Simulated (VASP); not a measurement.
**NaCl: elastic constants with PBEsol**

The system is NaCl.

```
Na Cl
1.0
     0.00000    2.76737    2.76737
     2.76737    0.00000    2.76737
     2.76737    2.76737    0.00000
Na Cl
1 1
Direct
  0.00000 0.00000 0.00000
  0.50000 0.50000 0.50000
```

```json
{
 "Program": "VASP 6.6.1",
 "Task": "elastic constants",
 "Functional": "PBEsol",
 "Potentials or basis": "VASP PAW PBE potentials, release 64 (Na_pv, Cl)",
 "Cutoff": "600 eV",
 "k mesh": "8 × 8 × 8",
 "Occupations": "gaussian, width 0.01 eV",
 "Spin": "no spin polarisation",
 "Dipole correction": "no",
 "Ions in elastic constants": "relaxed",
 "Further INCAR settings": "ALGO = Normal; EDIFF = 1e-08; IBRION = 6; POTIM = 0.015; NSW = 1; ISIF = 3"
}
```

The elastic constants C11, C12, C44 are 67, 13, 12 GPa. The voigt bulk modulus is 31 GPa and the highest phonon frequency at Γ, LO-TO splitting left out is 184 cm⁻¹.

Phonon frequencies in cm⁻¹ (negative: imaginary):
| q point | frequencies |
| --- | --- |
| (0.000, 0.000, 0.000) | 0 0 0 184 184 184 |

Elastic tensor in Voigt notation (GPa, in the Cartesian axes of the cell as first typed):
```
67 13 13  0  0  0
13 67 13  0  0  0
13 13 67  0  0  0
 0  0  0 12  0  0
 0  0  0  0 12  0
 0  0  0  0  0 12
```

Clamped-ion elastic tensor (GPa):
```
67 13 13  0  0  0
13 67 13  0  0  0
13 13 67  0  0  0
 0  0  0 12  0  0
 0  0  0  0 12  0
 0  0  0  0  0 12
```

Wall time 3.3 min on 1 thread of Intel(R) Xeon(R) 6975P-C (Granite Rapids), on a shared host, peak memory 0.27 GiB.

Note on the elastic constants: the cell is under a pressure of 1.1 GPa, the mean of the first three numbers on OUTCAR's first "in kB" line. VASP's IBRION = 6 tables leave the pressure out of the nine constants of the upper-left block (C11, C12, …, C33). This is a convention, and it matters only for a stressed cell: the moduli and the test of stability need the slopes of stress against strain, which include it. So 1.1 GPa was added to those nine, and the others, such as C44, are unchanged. That makes C11 67 GPa in place of 66, and the Voigt bulk modulus 31 GPa in place of 30.

Caveat: the cell is under stress, which shifts elastic constants; the PAW data sets were made with another functional, which shifts forces and pressure a little.
